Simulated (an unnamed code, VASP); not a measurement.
In: VASP and the unnamed code over several settings

```
CELL_PARAMETERS angstrom
-1.62547 1.62547 2.47370
1.62547 -1.62547 2.47370
1.62547 1.62547 -2.47370
ATOMIC_POSITIONS crystal
In 0.00000 0.00000 0.00000
```

Single points on this cell with VASP 6.6.1 and the unnamed code. Each row is one pair of runs. Alike in all rows: smearing: fermi-dirac, width 0.05 eV; VASP's potentials, cutoff: VASP PAW PBE potentials, release 64 (In_d), 520 eV.

```csv
level,spin,k mesh,"unnamed code's potentials, cutoff","pressure (GPa), VASP","pressure (GPa), the unnamed code"
r2SCAN0,off,6 × 6 × 6,"unnamed-code PAW, 500 eV",-0.6,-1.5
r2SCANh,off,6 × 6 × 6,"unnamed-code PAW, 500 eV",-1.2,-1.1
HSE06,"non-collinear, zero start, SOC",5 × 5 × 5,"unnamed-code PAW, 420 eV",1.2,1.2
```

Pressure (GPa): the two programs differ by at most 0.89.

The k mesh is coarse, so the values compare programs but aren't converged.

Shared hosts; development build of the unnamed code.
